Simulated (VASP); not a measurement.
Runs of VASP 6.6.1 on Cr. It takes space group Im-3m (No. 229, cubic). Conventional cell: a = 2.884 Å, b = 2.884 Å, c = 2.884 Å, α = 90.00°, β = 90.00°, γ = 90.00°. Cr (site symmetry m-3m) has 14 Cr at 2.50 to 2.88 Å within 3.3 Å. 

| spin | fixed moment (μB) | pressure (GPa) | moment (μB) |
| --- | --- | --- | --- |
| collinear, ferromagnetic start | 1.8 | (b) | 1.80 |
| collinear, ferromagnetic start | 3.6 | (a) | 3.60 |
| collinear, zero start | 0.0 | -9.5 | 0.00 |
| collinear, ferromagnetic start | 2.4 | 29.4 | 2.40 |
| collinear, ferromagnetic start | 1.2 | 2.5 | 1.20 |
| collinear, ferromagnetic start | 0.6 | -6.1 | 0.60 |
| collinear, ferromagnetic start | 3.0 | 47.6 | 3.00 |

Alike in all rows: task single point; level PBE; potentials or basis VASP PAW PBE potentials, release 64 (Cr_pv); cell as given; k mesh 13 × 13 × 13; cutoff (eV) 500; smearing fermi-dirac 0.05 eV.

Task: Fill in the values left out.

Result: (a) 67.5; (b) 14.5.

Caveats: the total moment is fixed, so each spin has its own Fermi level and the state may be an excited one (at least some runs); the cell stands under pressure (at least some runs); the cell stands under tension (at least some runs); the total moment is fixed, so each spin has its own Fermi level (at least some runs).

Run times: 7 timed runs behind this (PBE single point) took 14 to 40 s of wall time each (median 23 s), on one MPI rank of Intel Xeon (Emerald Rapids) or Intel Xeon 8481C. Launch command: `mpirun -np 1 vasp_std > vasp.out`. The hosts were shared, so the times are rough.
